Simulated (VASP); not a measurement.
Input of a VASP 6.6.1 run:

The input INCAR:

```
SYSTEM = SnO2
PREC     = Accurate       ! precision mode
ENCUT    = 1340           ! plane-wave cutoff, eV
EDIFF    = 1E-6           ! SCF threshold, eV
ISMEAR   = 0              ! smearing method
SIGMA    = 0.15           ! smearing width, eV
LREAL    = .False.        ! projectors in reciprocal space
LASPH    = .True.         ! aspherical terms in the spheres
NELM     = 120            ! most SCF steps
ALGO     = Normal         ! electronic algorithm
ISIF     = 2              ! what is computed and relaxed
LWAVE    = .False.        ! write WAVECAR
LCHARG   = .False.        ! write CHGCAR
GGA      = PE             ! functional
NBANDS   = 20             ! bands
GGA_COMPAT= .False.
```

The input KPOINTS:

```
Automatic mesh
0
Gamma
  4 4 4
  0 0 0
```

File POSCAR:

```
SnO2
1.0
    1.7536799854     -4.2435333962      0.0000000000
    1.7536799854      4.2435333962      0.0000000000
    0.0000000000      0.0000000000      3.4548799521
Sn O
1 2
Direct
    0.5000000000      0.5000000000      0.0000000000
    0.0895349515      0.9104650485      0.5000000000
    0.9104650485      0.0895349515      0.5000000000
```

Potentials or basis: VASP PAW PBE potentials, release 64 (Sn_d, O_h).

Run with:

```sh
$ cat potpaw_PBE.64/Sn_d/POTCAR potpaw_PBE.64/O_h/POTCAR > POTCAR
$ mpirun -np 1 vasp_std > vasp.out
```

(1) What does it give for the pressure?

(2) What does it give for the band gap on the k mesh?

## Answers

(1) 0.1 GPa.

(2) 0.36 eV (least direct gap 0.81 eV).

Caveat: the k points lie up to 0.48 Å⁻¹ apart; semilocal functionals underestimate gaps, and a narrow one can read as zero; spin-orbit coupling is left out, which moves the levels of the heavy elements.

Cost: the PBE single point behind this (3 atoms in its input) took 1.9 min (wall time) on one MPI rank of AMD EPYC 7R43 (Zen 3). The host was shared with other jobs, which can slow a run.
